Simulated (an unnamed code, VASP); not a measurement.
# Two plane-wave programs on P

```
CELL_PARAMETERS angstrom
3.32252 0.00000 0.00000
0.00000 10.19152 0.00000
0.00000 0.00000 4.00019
ATOMIC_POSITIONS crystal
P 0.00000 0.89236 0.93523
P 0.50000 0.89236 0.56477
P 0.50000 0.60764 0.06477
P 0.00000 0.60764 0.43523
P 0.50000 0.39236 0.93523
P 0.00000 0.39236 0.56477
P 0.00000 0.10764 0.06477
P 0.50000 0.10764 0.43523
```

Change from the starting cell: strain along c alone, the other axes held, atoms relaxed: -4.0 %.

Alike in both runs: functional PBE; dispersion D3(BJ); k mesh 10 × 4 × 8; occupations gaussian, width 0.1 eV; no spin polarisation.

The unnamed code relaxed the structure, and its values are those at the end. VASP's run is a single point on that final structure, the one shown.

|  | VASP | unnamed code |
| --- | --- | --- |
| version | VASP 6.6.1 | unnamed code |
| potentials or method | VASP PAW PBE potentials, release 64 (P) | scalar-relativistic, plane waves, PAW |
| plane-wave cutoff (eV) | 520 | 420 |
| valence electrons in the cell | 40 | 40 |

|  | VASP | unnamed code | unnamed code less VASP |
| --- | --- | --- | --- |
| gap on the k mesh at the Fermi level (eV) | none | none | - |
| pressure (GPa) | 0.6 | 0.9 | +0.35 |
| rms of the force components (eV/Å) | 0.037 | 0.002 | -0.0350 |

A gap of «none» marks a metal or a gap that the smearing closes. The unnamed code's warnings: stress scf threshold loose.

Cost of the runs:

- unnamed code: 172 s of wall time on 1 thread of an Arm Neoverse N1, started by `dft run input.yaml --threads 1 --pin off --max-ram 2560MiB --backend cpu --events-out ev --progress --plain --runs-dir out`.

Each run was timed once on a shared host, so it is rough. The unnamed code's time covers its whole relaxation, of 4 steps. The unnamed code was a development build. These times show the scale of the cost.
